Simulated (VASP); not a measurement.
# YHSe (P-6m2) in VASP: single point with LDA

Aim: the single point of YHSe with LDA.

Program: VASP 6.6.1. These are calculated values, not measurements. Logs are shortened: lines on timing, memory, paths and dates and some standing lists are left out, and cuts for length are marked.

### 1 The cell of the first run

The structure is hexagonal, space group P-6m2 (No. 187). Conventional cell: a = 3.841 Å, b = 3.841 Å, c = 3.916 Å, α = 90.00°, β = 90.00°, γ = 120.00°. Within 3.0 Å of Y (site symmetry -6m2) lie 3 H at 2.22 Å and 6 Se at 2.96 Å. Within 3.0 Å of H (site symmetry -6m2) lie 3 Y at 2.22 Å and 6 Se at 2.96 Å. Se (site symmetry -6m2) has 6 H at 2.96 Å and 6 Y at 2.96 Å and 8 Se at 3.84 to 3.92 Å within 4.0 Å.

### 2 Single point, LDA, non-collinear spin, zero start, spin-orbit coupling

INCAR reads:

```
SYSTEM = YHSe
PREC = Accurate ; ENCUT = 500
EDIFF = 1E-6 ; ISMEAR = 0
SIGMA = 0.01 ; LREAL = .False.
LASPH = .True. ; NELM = 200
ALGO = Normal ; ISIF = 2
LWAVE = .False. ; LCHARG = .False.
MAGMOM = 0 0 0 0 0 0 0 0 0 ; LORBIT = 11
LSORBIT = .True. ; GGA_COMPAT = .False.
LORBMOM = .True. ; LMAXMIX = 4
GGA = CA ; NBANDS = 31
```

KPOINTS reads:

```
Automatic mesh
0
Gamma
  5 5 5
  0 0 0
```

POSCAR reads:

```
YHSe
1.0
    3.8409310000      0.0000000000      0.0000000000
   -1.9204660000      3.3263440000      0.0000000000
    0.0000000000      0.0000000000      3.9155500000
Y H Se
1 1 1
Direct
    0.0000000000      0.0000000000      0.0000000000
    0.3333333333      0.6666666667      0.0000000000
    0.6666666667      0.3333333333      0.5000000000
```

Potentials or basis: VASP PAW LDA potentials, release 64 (Y_sv, H, Se).

The run is started by

```bash
cat potpaw_LDA.64/Y_sv/POTCAR potpaw_LDA.64/H/POTCAR potpaw_LDA.64/Se/POTCAR > POTCAR
mpirun -np 1 vasp_ncl > vasp.out
```

OUTCAR:

```text
SYSTEM = YHSe
   PREC = Accurate
   ENCUT = 500
   EDIFF = 1E-6
   ISMEAR = 0
   LREAL = .False.
   LASPH = .True.
   NELM = 200
   ISIF = 2
   LORBIT = 11
   LSORBIT = .True.
   GGA = CA

 ion  position               nearest neighbor table
   1  0.000  0.000  0.000-   2 2.22   2 2.22   2 2.22   3 2.96   3 2.96   3 2.96   3 2.96   3 2.96
                             3 2.96
   2  0.333  0.667  0.000-   1 2.22   1 2.22   1 2.22
   3  0.667  0.333  0.500-   1 2.96   1 2.96   1 2.96   1 2.96   1 2.96   1 2.96

  LATTYP: Found a hexagonal cell.
 ALAT       =     3.8409310000
 C/A-ratio  =     1.0194273211

  Lattice vectors:

 A1 = (   3.8409310000,   0.0000000000,   0.0000000000)
 A2 = (  -1.9204660000,   3.3263440000,   0.0000000000)
 A3 = (   0.0000000000,   0.0000000000,   3.9155500000)

Analysis of symmetry for initial positions (statically):
=====================================================================
 Subroutine PRICEL returns:
 Original cell was already a primitive cell.

 Routine SETGRP: Setting up the symmetry group for a
 hexagonal supercell.

 Subroutine GETGRP returns: Found 12 space group operations
 (whereof 12 operations were pure point group operations)
 out of a pool of 24 trial point group operations.

The static configuration has the point symmetry D_3h.

Analysis of symmetry for dynamics (positions and initial velocities):
=====================================================================
 Subroutine PRICEL returns:
 Original cell was already a primitive cell.

 Routine SETGRP: Setting up the symmetry group for a
 hexagonal supercell.

 Subroutine GETGRP returns: Found 12 space group operations
 (whereof 12 operations were pure point group operations)
 out of a pool of 24 trial point group operations.

The dynamic configuration has the point symmetry D_3h.

Analysis of structural, dynamic, and magnetic symmetry:
=====================================================================
 Subroutine PRICEL returns:
 Original cell was already a primitive cell.

 Routine SETGRP: Setting up the symmetry group for a
 hexagonal supercell.

 Subroutine GETGRP returns: Found 12 space group operations
 (whereof 12 operations were pure point group operations)
 out of a pool of 24 trial point group operations.

The overall configuration has the point symmetry D_3h.

 Subroutine INISYM returns: Found 12 space group operations
 (whereof 12 operations are pure point group operations),
 and found     1 'primitive' translations

----------------------------------------------------------------------------------------

                                     Primitive cell

  volume of cell :      50.0261

  direct lattice vectors                    reciprocal lattice vectors
     3.840931000  0.000000000  0.000000000     0.260353544  0.150315220  0.000000000
    -1.920466000  3.326344000  0.000000000     0.000000000  0.300630362  0.000000000
     0.000000000  0.000000000  3.915550000     0.000000000  0.000000000  0.255391963

  length of vectors
     3.840931000  3.840931406  3.915550000     0.300630393  0.300630362  0.255391963

  position of ions in fractional coordinates (direct lattice)
     0.000000000  0.000000000  0.000000000
     0.333333333  0.666666667  0.000000000
     0.666666667  0.333333333  0.500000000

  ion indices of the primitive-cell ions
   primitive index   ion index
                 1           1
                 2           2
                 3           3

[... 108 lines left out ...]
 number of electron      18.0000002 magnetization       0.0000000      0.0000000      0.0000000

 number of electron      18.0000002 magnetization      -0.0000000     -0.0000000     -0.0000000

 Free energy of the ion-electron system (eV)
  ---------------------------------------------------
  ext. energy  EPLUGINS =         0.00000000
  ---------------------------------------------------
  free energy    TOTEN  =       -19.30697389 eV

  energy without entropy =      -19.30697389  energy(sigma->0) =      -19.30697389

 E-fermi :   3.8883     XC(G=0): -10.5212

 val. band max:        3.8236832588   @ k =   0.0000   0.0000   0.4000
 cond. band min:       5.2748082272   @ k =   0.0000   0.0000   0.0000
 fundamental gap:      1.4511249684
 Fermi energy:         3.8883410431

 k-point     1 :       0.0000    0.0000    0.0000
  band No.  band energies     occupation
      1     -37.9900      1.00000
      2     -37.9900      1.00000
      3     -19.0037      1.00000
      4     -19.0037      1.00000
      5     -17.6039      1.00000
      6     -17.6039      1.00000
[... 682 lines left out ...]
     29      10.7560      0.00000
     30      10.7812      0.00000
 [bands above 30 left out]

------------------------ aborting loop because EDIFF is reached ----------------------------------------

  FORCE on cell =-STRESS in cart. coord.  units (eV):
  Direction    XX          YY          ZZ          XY          YZ          ZX
  --------------------------------------------------------------------------------------
  -------------------------------------------------------------------------------------
  Total       -1.6405228     -1.6405230     -1.8695515      0.0000002      0.0000000      0.0000000
  in kB      -52.5407677    -52.5407734    -59.8758345      0.0000079      0.0000000      0.0000000
  external PRESSURE =     -54.9857919 kB  Pullay stress =       0.0000000 kB

 VOLUME and BASIS-vectors are now :
 -----------------------------------------------------------------------------
  energy-cutoff  :      500.00
  volume of cell :       50.03
      direct lattice vectors                 reciprocal lattice vectors
     3.840931000  0.000000000  0.000000000     0.260353544  0.150315220  0.000000000
    -1.920466000  3.326344000  0.000000000     0.000000000  0.300630362  0.000000000
     0.000000000  0.000000000  3.915550000     0.000000000  0.000000000  0.255391963

 POSITION                                       TOTAL-FORCE (eV/Angst)
 -----------------------------------------------------------------------------------
      0.00000      0.00000      0.00000        -0.000000     -0.000000      0.000000
     -0.00000      2.21756      0.00000         0.000000      0.000000      0.000000
      1.92047      1.10878      1.95778        -0.000000      0.000000      0.000000
 -----------------------------------------------------------------------------------
    total drift:                               -0.000003     -0.000001      0.000000

  FREE ENERGIE OF THE ION-ELECTRON SYSTEM (eV)
  ---------------------------------------------------
  free  energy   TOTEN  =       -19.3069738896 eV

  energy  without entropy=      -19.3069738896  energy(sigma->0) =      -19.30697389

 orbital moment (x)

 # of ion     p       d       f       tot
 ------------------------------------------------
  1        -0.000   0.000   0.000  -0.000
  2         0.000   0.000   0.000   0.000
  3         0.000  -0.000   0.000   0.000
 ------------------------------------------------
           -0.000   0.000   0.000  -0.000

 orbital moment (y)

 # of ion     p       d       f       tot
 ------------------------------------------------
  1         0.000   0.000  -0.000   0.000
  2        -0.000   0.000   0.000  -0.000
  3        -0.000  -0.000   0.000  -0.000
 ------------------------------------------------
            0.000   0.000  -0.000   0.000

 orbital moment (z)

 # of ion     p       d       f       tot
 ------------------------------------------------
  1         0.000  -0.000   0.000   0.000
  2         0.000   0.000   0.000   0.000
  3         0.000   0.000   0.000   0.000
 ------------------------------------------------
            0.000  -0.000   0.000   0.000

 Spin-Orbit-Coupling matrix elements

 Ion:    1  E_soc:     -0.1022009
 l=   1
     0.0000000    -0.0168037    -0.0167638
    -0.0168037     0.0000000    -0.0168037
    -0.0167638    -0.0168037     0.0000000
 l=   2
     0.0000000    -0.0000486     0.0000000    -0.0000486    -0.0001784
    -0.0000486     0.0000000    -0.0001480    -0.0000601    -0.0000486
     0.0000000    -0.0001480     0.0000000    -0.0001480     0.0000000
    -0.0000486    -0.0000601    -0.0001480     0.0000000    -0.0000486
    -0.0001784    -0.0000486     0.0000000    -0.0000486     0.0000000
 l=   3
     0.0000000    -0.0000000     0.0000000     0.0000000     0.0000000    -0.0000000     0.0000000
    -0.0000000     0.0000000    -0.0000000     0.0000000    -0.0000000    -0.0000000    -0.0000000
     0.0000000    -0.0000000     0.0000000    -0.0000000    -0.0000000    -0.0000000     0.0000000
     0.0000000     0.0000000    -0.0000000     0.0000000    -0.0000000     0.0000000     0.0000000
[... 29 lines left out ...]
 l=   2
     0.0000000     0.0000009     0.0000000     0.0000009    -0.0000022
     0.0000009     0.0000000     0.0000017     0.0000019     0.0000009
     0.0000000     0.0000017     0.0000000     0.0000017     0.0000000
     0.0000009     0.0000019     0.0000017     0.0000000     0.0000009
    -0.0000022     0.0000009     0.0000000     0.0000009     0.0000000
 l=   3
     0.0000000     0.0000000     0.0000000     0.0000000     0.0000000     0.0000000     0.0000000
     0.0000000     0.0000000     0.0000000     0.0000000     0.0000000     0.0000000     0.0000000
     0.0000000     0.0000000     0.0000000     0.0000000     0.0000000     0.0000000     0.0000000
     0.0000000     0.0000000     0.0000000     0.0000000     0.0000000     0.0000000     0.0000000
     0.0000000     0.0000000     0.0000000     0.0000000     0.0000000     0.0000000     0.0000000
     0.0000000     0.0000000     0.0000000     0.0000000     0.0000000     0.0000000     0.0000000
     0.0000000     0.0000000     0.0000000     0.0000000     0.0000000     0.0000000     0.0000000

 total charge

# of ion       s       p       d       f       tot
--------------------------------------------------
    1        2.158   6.365   1.012   0.055   9.590
    2        0.532   0.004   0.000   0.000   0.536
    3        1.437   2.458   0.019   0.000   3.914
--------------------------------------------------
tot          4.126   8.828   1.031   0.055  14.040

 magnetization (x)

# of ion       s       p       d       f       tot
--------------------------------------------------
    1        0.000   0.000   0.000   0.000   0.000
    2        0.000   0.000   0.000   0.000   0.000
    3       -0.000   0.000  -0.000   0.000  -0.000
--------------------------------------------------
tot          0.000   0.000  -0.000   0.000   0.000

 magnetization (y)

# of ion       s       p       d       f       tot
--------------------------------------------------
    1       -0.000   0.000   0.000   0.000  -0.000
    2        0.000   0.000   0.000   0.000   0.000
    3        0.000   0.000   0.000   0.000   0.000
--------------------------------------------------
tot         -0.000   0.000   0.000   0.000  -0.000

 magnetization (z)

# of ion       s       p       d       f       tot
--------------------------------------------------
    1       -0.000   0.000   0.000   0.000   0.000
    2        0.000  -0.000   0.000   0.000  -0.000
    3       -0.000  -0.000   0.000   0.000  -0.000
--------------------------------------------------
tot         -0.000   0.000   0.000   0.000  -0.000
```

It took 52 s on 1 thread of Intel Xeon 8481C, shared host; peak memory 0.25 GiB.

What came out:

- Free energy: -19.3070 eV
- Pressure: -5.5 GPa
- Net moment: 0.00 μB per cell
- Valence electrons inside the program's atomic spheres: Y 9.59; H 0.54; Se 3.91

Stress tensor (GPa, compression positive):
```
-5.25  0.00  0.00
 0.00 -5.25  0.00
 0.00  0.00 -5.99
```

Moments on the atoms (μB; x, y, z):
```
Y   0.00 0.00 0.00
H   0.00 0.00 0.00
Se  0.00 0.00 0.00
```

Caveat: the k points lie up to 0.38 Å⁻¹ apart.
